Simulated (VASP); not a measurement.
# Mg16HO16 (a cell with a defect) in VASP: single point with PBE

Aim: the single point of Mg16HO16 (a cell with a defect) with PBE.

All numbers are computed with VASP 6.6.1; they aren't measurements. Logs are shortened: lines on timing, memory, paths and dates and some standing lists are left out, and cuts for length are marked.

## 1. The cell of the first run

The cell holds a defect, 33 atoms: a = 7.369 Å, b = 7.369 Å, c = 7.369 Å, α = 109.47°, β = 109.47°, γ = 109.47°.

## 2. Single point, PBE

Input file INCAR:

```
PREC = Accurate
ENCUT = 520
EDIFF = 1E-6
ISMEAR = -1
SIGMA = 0.01
LREAL = Auto
LASPH = True
NELM = 120
ALGO = Normal
ISIF = 2
LWAVE = False
LCHARG = False
GGA = PE
NBANDS = 86
NELECT = 130.0
GGA_COMPAT = False
```

Input file KPOINTS:

```
Automatic mesh
0
Gamma
  1 1 1
  0.25 0.25 0.25
```

Input file POSCAR:

```
Mg16HO16
1.0
   -4.2543812300      4.2543812300      4.2543812300
    4.2543812300     -4.2543812300      4.2543812300
    4.2543812300      4.2543812300     -4.2543812300
Mg O H
16 16 1
Direct
   -0.0055511010     -0.0049005951      0.0054119504
    0.0004959593      0.2454197082      0.7497468674
   -0.0040145674      0.4978228056      0.4981541111
    0.0079616748      0.7579307837      0.2649787217
    0.2447038579      0.0011764343      0.7497263004
    0.2699602922      0.2706573383      0.5079820973
    0.2421570716      0.4928144392      0.2342712009
    0.2472814360      0.7491313843      0.0008405453
    0.4971133017     -0.0033525439      0.4981301358
    0.4921465395      0.2428388393      0.2343003474
    0.5124791085      0.5131544124     -0.0089434862
    0.4909571773      0.7563163304      0.7487798643
    0.7573196490      0.0087582654      0.2651622972
    0.7485215423      0.2480613379      0.0008634628
    0.7555466533      0.4915231821      0.7485818331
    0.7390815092      0.7397443553      0.4937441866
    0.0041805139      0.0048824962      0.5143851436
   -0.0008175102      0.2560901201      0.2526115884
   -0.0032122180      0.4965082784     -0.0013011293
   -0.0073712247      0.7448230021      0.7495590610
    0.2553616945     -0.0001796971      0.2525717471
    0.2394761882      0.2401794632     -0.0146850968
    0.2308888054      0.5000999875      0.7493595020
    0.2463941155      0.7483558308      0.5001722659
    0.4957984219     -0.0024381924     -0.0011979415
    0.4994620569      0.2316517836      0.7493399927
    0.4779606928      0.4784946130      0.4361048998
    0.4961602842      0.7530194937      0.2467002704
    0.7442246778     -0.0066296362      0.7495636445
    0.7477137868      0.2471652029      0.5002597052
    0.7523635817      0.4968710808      0.2466792333
    0.7929000288      0.7935551182      0.0653874171
    0.5548761083      0.5554816017      0.7512098299
```

Potentials or basis: VASP PAW PBE potentials, release 64 (Mg, O, H).

On the command line:

```
> cat potpaw_PBE.64/Mg/POTCAR potpaw_PBE.64/O/POTCAR potpaw_PBE.64/H/POTCAR > POTCAR
> mpirun -np 1 vasp_std > vasp.out
```

OUTCAR:

```text
PREC = Accurate
   ENCUT = 520
   EDIFF = 1E-6
   ISMEAR = -1
   LREAL = Auto
   LASPH = True
   NELM = 120
   ISIF = 2
   GGA = PE
   NELECT = 130.0

 ion  position               nearest neighbor table
   1  0.994  0.995  0.005-  32 2.00  21 2.14  18 2.14  20 2.15  29 2.15  22 2.17   4 2.99  13 2.99
                            10 3.00   7 3.00   8 3.00  14 3.00   6 3.03  12 3.03  15 3.03   5 3.04
   2  0.000  0.245  0.750-  17 2.04  22 2.04  23 2.07  19 2.14  30 2.14  29 2.16   7 2.92  13 2.92
                             5 2.94  15 2.95  14 3.03   9 3.03   8 3.03   3 3.03  16 3.04   1 3.04
   3  0.996  0.498  0.498-  23 2.06  18 2.09  31 2.10  24 2.12  30 2.13  20 2.13  13 2.94  15 2.95
                             4 2.97  12 2.98  14 2.99  16 3.00   6 3.02   8 3.02   5 3.03  10 3.03
   4  0.008  0.758  0.265-  32 1.93  24 2.06  31 2.12  17 2.13  21 2.14  19 2.20   5 2.92   9 2.94
                             3 2.97  11 2.99   1 2.99  16 3.00   7 3.01  13 3.02   8 3.03  14 3.07
   5  0.245  0.001  0.750-  17 2.04  22 2.04  26 2.07  25 2.14  24 2.14  20 2.16  10 2.92   4 2.92
                             2 2.94  12 2.95   8 3.03   3 3.03  14 3.03   9 3.03  16 3.04   1 3.04
   6  0.270  0.271  0.508-  33 2.02  27 2.12  18 2.18  21 2.18  26 2.18  23 2.18  17 2.29  11 2.91
                            15 2.93  12 2.93  10 2.99   7 2.99   3 3.02   9 3.02   1 3.03   5 3.08
   7  0.242  0.493  0.234-  27 1.94  19 2.06  18 2.12  22 2.12  28 2.14  24 2.20   2 2.92   8 2.95
                            14 2.97   6 2.99  16 2.99   1 3.00  10 3.01   4 3.01   9 3.03   3 3.07
   8  0.247  0.749  0.001-  23 2.06  28 2.09  21 2.10  25 2.12  19 2.13  20 2.13   7 2.95  15 2.96
                            10 2.97  12 2.98   9 2.99   1 3.00  11 3.02   3 3.02   5 3.03   4 3.03
   9  0.497  0.997  0.498-  26 2.06  21 2.09  28 2.10  30 2.12  24 2.13  29 2.14   4 2.94  12 2.96
[... 16 lines left out ...]
  18  0.999  0.256  0.253-   3 2.09  14 2.10   7 2.12  13 2.14   1 2.14   6 2.18
  19  0.997  0.497  0.999-   7 2.06  15 2.07  14 2.12   8 2.13   2 2.14   4 2.20
  20  0.993  0.745  0.750-  15 2.08   8 2.13   3 2.13  16 2.15   1 2.15   5 2.16
  21  0.255  1.000  0.253-   9 2.09   8 2.10  10 2.12   4 2.14   1 2.14   6 2.18
  22  0.239  0.240  0.985-   2 2.04   5 2.04   7 2.12  10 2.12   1 2.17  11 2.30
[... 8 lines left out ...]
  31  0.752  0.497  0.247-  14 2.09   3 2.10   4 2.12  10 2.14  16 2.14  11 2.18
  32  0.793  0.794  0.065-   4 1.93  13 1.93   1 2.00  11 2.12  12 2.48  15 2.49
  33  0.555  0.555  0.751-  15 1.70  12 1.70  11 2.00   6 2.02

  LATTYP: Found a body centered cubic cell.
 ALAT       =     8.5087624600

  Lattice vectors:

 A1 = (  -4.2543812300,   4.2543812300,   4.2543812300)
 A2 = (   4.2543812300,  -4.2543812300,   4.2543812300)
 A3 = (   4.2543812300,   4.2543812300,  -4.2543812300)

Analysis of symmetry for initial positions (statically):
=====================================================================
 Subroutine PRICEL returns:
 Original cell was already a primitive cell.
[... 173 lines left out ...]
   EMIN   =  10.00;   EMAX   =-10.00  energy-range for DOS
   EFERMI =   0.00;   METHOD = LEGACY
   ISMEAR =    -1;   SIGMA  =   0.01  broadening in eV -4-tet -1-fermi 0-gaus
   EFERMI_NEDOS =   21; number of points for ismear=-14 and -15
   IALGO  =     38    algorithm
   IMIX   =      4    mixing-type and parameters
     AMIX     =   0.40;   BMIX     =  1.00
     AMIX_MAG =   1.60;   BMIX_MAG =  1.00
  volume/ion in A,a.u.               =       9.33        62.99
  Fermi-wavevector in a.u.,A,eV,Ry     =   1.228003  2.320590 20.517479  1.507992
  Thomas-Fermi vector in A             =   2.362945
   LORBIT       =      0    0 simple, 1 ext, 2 COOP (PROOUT), +10 PAW based schemes
   GGA     = PE    functional components
   LHFCALC =     F    Hartree Fock is set to
   AEXX    =    0.0000 exact exchange contribution
   IVDW    =     0    specifies the selected vdW correction
   LEPSILON=     F    determine dielectric tensor
   LRPA    =     F    only Hartree local field effects (RPA)
 non-spin polarized calculation
  energy-cutoff  :      520.00
  volume of cell :      308.01
 maximum number of plane-waves:      8280
 NGX is ok and might be reduce to    54

 number of electron     130.0000002 magnetization

 Free energy of the ion-electron system (eV)
  ---------------------------------------------------
  ext. energy  EPLUGINS =         0.00000000
  ---------------------------------------------------
  free energy    TOTEN  =      -183.94972389 eV

  energy without entropy =     -183.94972389  energy(sigma->0) =     -183.94972389

 E-fermi :   5.7994     XC(G=0): -11.0173

 val. band max:        5.5052971795   @ k =   0.2500   0.2500   0.2500
 cond. band min:       9.6759964720   @ k =   0.2500   0.2500   0.2500
 fundamental gap:      4.1706992926
 Fermi energy:         5.7993890860

 k-point     1 :       0.2500    0.2500    0.2500
  band No.  band energies     occupation
      1     -13.7558      2.00000
      2     -13.6707      2.00000
      3     -13.6347      2.00000
      4     -13.4282      2.00000
      5     -13.0423      2.00000
      6     -12.9769      2.00000
[... 69 lines left out ...]
     76      12.4811      0.00000
     77      12.4920      0.00000
 [bands above 77 left out]

------------------------ aborting loop because EDIFF is reached ----------------------------------------

  FORCE on cell =-STRESS in cart. coord.  units (eV):
  Direction    XX          YY          ZZ          XY          YZ          ZX
  --------------------------------------------------------------------------------------
  -------------------------------------------------------------------------------------
  Total       20.3754833     20.3488359     12.3160781      3.4840453      0.0343780      0.0312930
  in kB      105.9861942    105.8475839     64.0639650     18.1227949      0.1788227      0.1627751
  external PRESSURE =      91.9659144 kB  Pullay stress =       0.0000000 kB

 VOLUME and BASIS-vectors are now :
 -----------------------------------------------------------------------------
  energy-cutoff  :      520.00
  volume of cell :      308.01
      direct lattice vectors                 reciprocal lattice vectors
    -4.254381230  4.254381230  4.254381230     0.000000000  0.117525904  0.117525904
     4.254381230 -4.254381230  4.254381230     0.117525904  0.000000000  0.117525904
     4.254381230  4.254381230 -4.254381230     0.117525904  0.117525904  0.000000000

 POSITION                                       TOTAL-FORCE (eV/Angst)
 -----------------------------------------------------------------------------------
      0.02579      0.02026      8.44127         0.052707      0.050301      0.146313
      4.23171      2.14771     -2.14349         0.029546     -0.028154      0.011480
     -0.00004      4.23871      4.23589         0.016824      0.001326      0.015122
      4.31797     -2.06333      2.13108        -0.015997     -0.038362      0.044647
      2.15356      4.22568     -2.14355        -0.028260      0.029943      0.013612
      2.16411      2.15818      0.13884         0.062556      0.064425      0.052776
[... 25 lines left out ...]
      0.28097      0.27540      6.47120        -0.088785     -0.103682      0.191228
      3.19851      3.19336      1.52795         0.001248     -0.011823     -0.975677
 -----------------------------------------------------------------------------------
    total drift:                               -0.003302      0.009195     -0.004448

  FREE ENERGIE OF THE ION-ELECTRON SYSTEM (eV)
  ---------------------------------------------------
  free  energy   TOTEN  =      -183.9497238854 eV

  energy  without entropy=     -183.9497238854  energy(sigma->0) =     -183.94972389
```

OSZICAR:

```text
N       E                     dE             d eps       ncg     rms          rms(c)
DAV:   1     0.700192316664E+03    0.70019E+03   -0.64387E+04   180   0.138E+03
DAV:   2    -0.161913558640E+03   -0.86211E+03   -0.84543E+03   218   0.296E+02
DAV:   3    -0.211156460163E+03   -0.49243E+02   -0.49028E+02   208   0.738E+01
DAV:   4    -0.211578945106E+03   -0.42248E+00   -0.42174E+00   208   0.761E+00
DAV:   5    -0.211583530389E+03   -0.45853E-02   -0.45805E-02   200   0.739E-01    0.299E+01
DAV:   6    -0.184489411608E+03    0.27094E+02   -0.12061E+02   208   0.353E+01    0.937E+00
DAV:   7    -0.184169411937E+03    0.32000E+00   -0.25548E+00   184   0.586E+00    0.576E+00
DAV:   8    -0.183968808346E+03    0.20060E+00   -0.98425E-01   192   0.429E+00    0.109E+00
DAV:   9    -0.183950247387E+03    0.18561E-01   -0.10268E-01   208   0.112E+00    0.534E-01
DAV:  10    -0.183950196951E+03    0.50435E-04   -0.43282E-02   192   0.681E-01    0.287E-01
DAV:  11    -0.183949758398E+03    0.43855E-03   -0.39591E-03   192   0.248E-01    0.918E-02
DAV:  12    -0.183949710514E+03    0.47884E-04   -0.11617E-03   200   0.124E-01    0.286E-02
DAV:  13    -0.183949716431E+03   -0.59167E-05   -0.55512E-05   232   0.456E-02    0.122E-02
DAV:  14    -0.183949724129E+03   -0.76983E-05   -0.22086E-05   200   0.198E-02    0.605E-03
DAV:  15    -0.183949723885E+03    0.24372E-06   -0.42305E-06   184   0.101E-02
   1 F= -.18394972E+03 E0= -.18394972E+03  d E =-.102768E-12
```

Wall time 2.2 min (1 thread of Intel Xeon (Emerald Rapids), shared host); peak memory 0.41 GiB.

Results:

```
Free energy   : -183.9497 eV
Largest force : 0.976 eV/Å
```

Forces in eV/Å, atoms in the order of the input:
```
Mg   0.053  0.050  0.146
Mg   0.030 -0.028  0.011
Mg   0.017  0.001  0.015
Mg  -0.016 -0.038  0.045
Mg  -0.028  0.030  0.014
Mg   0.063  0.064  0.053
Mg   0.025  0.023  0.050
Mg  -0.004 -0.015  0.013
Mg   0.004  0.017  0.012
Mg   0.013  0.024  0.050
Mg  -0.054 -0.053  0.056
Mg  -0.068  0.097  0.014
Mg  -0.053 -0.018  0.045
Mg  -0.015 -0.006  0.009
Mg   0.100 -0.067  0.014
Mg  -0.049 -0.050  0.145
O   -0.022 -0.021 -0.018
O    0.012  0.025  0.064
O    0.012  0.014 -0.009
O    0.045 -0.052 -0.005
O    0.026  0.013  0.067
O    0.036  0.037 -0.013
O    0.093 -0.089 -0.118
O   -0.026  0.010 -0.007
O    0.005  0.013 -0.007
O   -0.091  0.100 -0.126
O    0.070  0.054  0.201
O   -0.030 -0.006  0.044
O   -0.049  0.045 -0.015
O    0.000 -0.030 -0.010
O   -0.008 -0.030  0.044
O   -0.089 -0.104  0.191
H    0.001 -0.012 -0.976
```

Caveat: the k points lie up to 1.04 Å⁻¹ apart, too coarse for converged energies, forces and pressures; the cell carries a net charge on a neutralising background, which shifts energy and pressure; the cell is charged against a uniform background, so pressure and absolute levels hang on convention.
